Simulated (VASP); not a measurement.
Write the native input for VASP 6.6.1 that does the following.

```
Task                               : single point
Functional                         : PBE0
Potentials or basis                : VASP PAW PBE potentials, release 64 (Ti_sv)
Cutoff                             : 520 eV
k mesh                             : 8 × 8 × 8
Occupations                        : fermi-dirac, width 0.05 eV
Spin                               : no spin polarisation
Dipole correction                  : no
Grid for exact exchange (PRECFOCK) : Normal
Further INCAR settings             : ALGO = Normal; EDIFF = 1e-07; NBANDS = 12
Share of exact exchange            : 0.25
```

The system is Ti.

```
Ti
1.0
    -1.67318    1.67318    1.67318
     1.67318   -1.67318    1.67318
     1.67318    1.67318   -1.67318
Ti
1
Direct
  0.00000 0.00000 0.00000
```

This isn't the form of Ti at room conditions, which is hcp.

One way to write it, as run:

POSCAR

```
Ti
1.0
   -1.6731846416      1.6731846416      1.6731846416
    1.6731846416     -1.6731846416      1.6731846416
    1.6731846416      1.6731846416     -1.6731846416
Ti
1
Direct
    0.0000000000      0.0000000000      0.0000000000
```

INCAR.step1

```
SYSTEM = Ti
ALGO = Normal
EDIFF = 1E-5
ENCUT = 520
GGA = PE
ISIF = 2
ISMEAR = -1
LASPH = .True.
LCHARG = .False.
LREAL = .False.
LWAVE = .True.
NBANDS = 12
NELM = 60
PREC = Accurate
SIGMA = 0.05
```

INCAR.step2

```
SYSTEM = Ti
AEXX = 0.25
ALGO = Normal
EDIFF = 1E-7
ENCUT = 520
GGA = PE
ISIF = 2
ISMEAR = -1
ISTART = 1
LASPH = .True.
LCHARG = .False.
LHFCALC = .True.
LREAL = .False.
LWAVE = .False.
NBANDS = 12
NELM = 60
PREC = Accurate
PRECFOCK = Normal
SIGMA = 0.05
```

KPOINTS

```
k-points
0
Gamma
  8 8 8
  0 0 0
```

Potentials or basis: VASP PAW PBE potentials, release 64 (Ti_sv).

Run with:

```bash
$ cat potpaw_PBE.64/Ti_sv/POTCAR > POTCAR
$ cp INCAR.step1 INCAR
$ mpirun -np 1 vasp_std > vasp.out
$ cp INCAR.step2 INCAR
$ mpirun -np 1 vasp_std > vasp.out
```

Results of the run:

The pressure is -10.0 GPa and the band gap on the k mesh is zero (bands 6 and 7 overlap by 3.20 eV).

Caveat: the cell stands under tension; the PAW data sets were made with another functional, which shifts forces and pressure a little.

It took 74 min on 1 thread of Intel Xeon 8259CL (shared host), peak memory 0.17 GiB.
